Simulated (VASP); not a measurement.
A run of VASP 6.6.1:

File INCAR:

```
  ALGO = Normal
  EDIFF = 1E-7
  EDIFFG = -0.08
  ENCUT = 600
  GGA = PE
  GGA_COMPAT = False
  IBRION = 2
  ISIF = 3
  ISMEAR = 0
  LASPH = True
  LCHARG = False
  LREAL = False
  LWAVE = False
  NELM = 120
  NELMIN = 4
  NSW = 36
  PREC = Accurate
  SIGMA = 0.15
```

File KPOINTS:

```
k-points
0
Gamma
  4 4 1
```

The input POSCAR:

```
ScAl3N4
1.0
    2.6861618900      0.0000000000      0.0000000000
    0.0000000000      2.6861618900      0.0000000000
    0.0000000000      0.0000000000     13.2037215400
Sc Al N
1 3 4
Direct
    0.5000000000      0.5000000000      0.0000000000
    0.5000000000      0.5000000000      0.2561091800
    0.5000000000      0.5000000000      0.5000000000
    0.5000000000      0.5000000000      0.7438908200
    0.0000000000      0.0000000000      0.8634241200
    0.0000000000      0.0000000000      0.1365758800
    0.0000000000      0.0000000000      0.3780686600
    0.0000000000      0.0000000000      0.6219313400
```

Potentials or basis: VASP PAW PBE potentials, release 64 (Sc_sv, Al, N).

Run with:

```sh
$ cat potpaw_PBE.64/Sc_sv/POTCAR potpaw_PBE.64/Al/POTCAR potpaw_PBE.64/N/POTCAR > POTCAR
$ mpirun -np 1 vasp_std > vasp.out
```

Hardware: 1 thread of Intel Xeon 8481C (shared host).

Q: Estimate the wall time of this run.

A: It took 3.1 min on 1 thread of Intel Xeon 8481C, with other jobs on the host, peak memory 0.26 GiB. Counts: scf iterations 88, k points 6, ion steps 7.
